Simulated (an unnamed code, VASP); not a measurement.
One calculation of GdN, two programs

```
CELL_PARAMETERS angstrom
-1.76201 1.76201 2.49226
1.76201 -1.76201 2.49226
1.76201 1.76201 -2.49226
ATOMIC_POSITIONS crystal
Gd 0.30173 0.30173 0.00000
N 0.80174 0.80174 0.00000
```

Alike in both runs: task single point; functional r2SCAN; k mesh 18 × 18 × 18; occupations gaussian, width 0.1 eV; collinear spin.

|  | VASP | unnamed code |
| --- | --- | --- |
| version | VASP 6.6.1 | unnamed code |
| potentials or method | VASP PAW PBE potentials, release 64 (Gd, N) | scalar-relativistic, plane waves, PAW |
| plane-wave cutoff (eV) | 520 | 500 |
| valence electrons in the cell | 23 | 23 |

VASP gave:

- gap on the k mesh at the Fermi level (eV): none
- pressure (GPa): -1.0
- net moment per atom (μB): 3.50
- size of the moment on the site where the two differ most (μB): 6.79

Task: Which values does the unnamed code return?

Result: gap on the k mesh at the Fermi level (eV): none; pressure (GPa): -1.0; net moment per atom (μB): 3.50; size of the moment on the site where the two differ most (μB): 6.93.

VASP's potentials were made for PBE, not for r2SCAN. Site moments also hang on the region over which each program counts them. A gap of «none» marks a metal or a gap that the smearing closes. The functional is the same, so the differences come from potentials, cutoffs and numerics. The unnamed code's warnings: moment headroom below auto, stability check not made, structure snapped to symmetry.

Spin-orbit coupling is off throughout.

Time and hardware:

|  | VASP | unnamed code |
| --- | --- | --- |
| wall time | not given | 181 s |
| run on | 4 cores (one MPI rank each) | 1 thread |
| processor | virtual AMD Turin | Intel Xeon Platinum 8259CL (Skylake/Cascade Lake) |
| launch command | `mpirun -np 4 vasp_std > vasp.out` | `dft run input.yaml --threads 1 --pin off --max-ram 2560MiB --backend cpu --events-out ev --progress --plain --runs-dir out` |

Each run was timed once on a shared host, so it is rough. A run may also have computed things that aren't shown. The unnamed code was a development build.
